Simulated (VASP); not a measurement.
Crystal: Ba.

```
Ba
1.0
     3.99965    0.00000    0.00000
     0.00000    3.99965    0.00000
     0.00000    0.00000    3.60554
Ba
1
Direct
  0.50000 0.50000 0.50000
```

| Item | Value |
| --- | --- |
| Program | VASP 6.6.1 |
| Task | relaxation of cell and atoms |
| Functional | PBEsol |
| Potentials or basis | VASP PAW PBE potentials, release 64 (Ba_sv) |
| Cutoff | 600 eV |
| k mesh | 8 × 8 × 9 |
| Occupations | fermi-dirac, width 0.1 eV |
| Spin | no spin polarisation |

At the start: pressure -0.0 GPa; volume 57.68 Å³/atom.

Q: How do energy, volume and symmetry change on relaxing?

A: Over 4 steps the energy falls by 44.2 meV/atom and the volume is 57.37 Å³/atom (-0.5 %); space group P4/mmm (No. 123, to 0.1 Å) before, Pm-3m (No. 221, to 0.1 Å).

The path:
```tsv
step	energy change (eV)	largest force (eV/Å)	pressure (GPa)	volume (Å³)
1	0.0000	0.0000	-0.02	57.68
2	-0.0376	0.0000	-0.07	57.54
3	-0.0442	0.0000	-0.06	57.35
4	-0.0442	0.0000	-0.06	57.37
```

Final structure:
```
Ba
1.0
     3.85632    0.00000    0.00000
     0.00000    3.85632    0.00000
     0.00000    0.00000    3.85755
Ba
1
Direct
  0.50000 0.50000 0.50000
```

Caveat: the PAW data sets were made with another functional, which shifts forces and pressure a little.

Timing: the PBEsol cell relaxation behind this took 30 s on one MPI rank of Intel Xeon 6975P-C (Granite Rapids). Launch command: `mpirun -np 1 vasp_std > vasp.out`. The host was shared, so the time is rough.
